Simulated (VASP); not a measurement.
Here is a VASP 6.6.1 calculation.

File INCAR:

```
SYSTEM = HgTe
PREC = Accurate ; ENCUT = 520
EDIFF = 1E-7 ; ISMEAR = 0
SIGMA = 0.02 ; LREAL = .False.
LASPH = .True. ; NELM = 60
ALGO = Normal ; ISIF = 2
LWAVE = .False. ; LCHARG = .True.
GGA = PS ; LELF = .True.
LVHAR = .True. ; NBANDS = 36
```

KPOINTS

```
Automatic mesh
0
Gamma
  12 12 4
  0 0 0
```

The input POSCAR:

```
HgTe
1.0
    4.3775253588      0.0000000000      0.0000000000
   -2.1887626794      3.7910481664      0.0000000000
    0.0000000000      0.0000000000     10.3391315934
Hg Te
3 3
Direct
    0.3550562746      0.3550562746      0.0000000000
    0.0000000000      0.6449437254      0.6666666667
    0.6449437254      0.0000000000      0.3333333333
    0.4518659647      0.4518659647      0.5000000000
    0.0000000000      0.5481340353      0.1666666667
    0.5481340353      0.0000000000      0.8333333333
```

Potentials or basis: VASP PAW PBE potentials, release 64 (Hg, Te).

Command:

```sh
$ cat potpaw_PBE.64/Hg/POTCAR potpaw_PBE.64/Te/POTCAR > POTCAR
$ mpirun -np 1 vasp_std > vasp.out
```

Question: Estimate the pressure.

Answer: 2.0 GPa.

Question: What does it give for the largest force?

Answer: 0.143 eV/Å.

Question: Predict the band gap on the k mesh.

Answer: 0.17 eV, indirect (least direct gap 0.57 eV).

Stress tensor (GPa, compression positive):
```
2.30 0.00 0.00
0.00 2.30 0.00
0.00 0.00 1.25
```

Caveat: the cell differs from its parent crystal (biaxial strain in the a-b plane: -3.0 %); the PAW data sets were made with another functional, which shifts forces and pressure a little; spin-orbit coupling is left out, which moves the levels of the heavy elements. A k mesh can miss the band edges.

Run time: the PBEsol single point behind this (6 atoms in its input) needed 5.1 min on one MPI rank of AMD EPYC 9R45 (Zen 5). The host was shared with other jobs.
